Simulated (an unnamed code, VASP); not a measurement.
One calculation of Si4C3, two programs

```
Si C
1.0
     4.36293    0.00000    0.00000
     0.00000    4.36293    0.00000
     0.00000    0.00000    4.36293
Si C
4 3
Direct
  0.25082 0.74918 0.25082
  0.74918 0.25082 0.25082
  0.25082 0.25082 0.74918
  0.74918 0.74918 0.74918
  0.00000 0.00000 0.50000
  0.50000 0.00000 0.00000
  0.00000 0.50000 0.00000
```

Change from the starting cell: species swapped into the Sn3As4 type (P-43m, No. 215).

Alike in both runs: task relaxation of cell and atoms; functional PBE; k mesh 8 × 8 × 8; occupations gaussian, width 0.1 eV; no spin polarisation.

|  | VASP | unnamed code |
| --- | --- | --- |
| version | VASP 6.6.1 | unnamed code |
| potentials or method | VASP PAW PBE potentials, release 64 (Si, C) | scalar-relativistic, plane waves, PAW |
| plane-wave cutoff (eV) | 600 | 420 |
| valence electrons in the cell | 28 | 28 |

VASP gave:

```
gap on the k mesh at the Fermi level, each at its own relaxed structure (eV)  : none
relaxed volume (Å³/atom)                                                      : 11.81
relaxed length of the cell vector where the two differ most in proportion (Å) : 4.356
```

Which values does the unnamed code return?

gap on the k mesh at the Fermi level, each at its own relaxed structure (eV): none; relaxed volume (Å³/atom): 11.82; relaxed length of the cell vector where the two differ most in proportion (Å): 4.357.

A gap of «none» marks a metal or a gap that the smearing closes.

Run times:

|  | VASP | unnamed code |
| --- | --- | --- |
| wall time | not given | 38 s |
| run on | 1 core | 1 thread |
| processor | Intel Xeon Platinum 8259CL (Skylake/Cascade Lake) | Intel Xeon Platinum 8259CL (Skylake/Cascade Lake) |
| launch command | `mpirun -np 1 vasp_std > vasp.out` | `dft run input.yaml --threads 1 --pin off --max-ram 2560MiB --backend cpu --events-out ev --progress --plain --runs-dir out` |

Each run was timed once on a shared host, so it is rough. The unnamed code's time covers its whole relaxation, of 5 steps. The unnamed code was a development build.
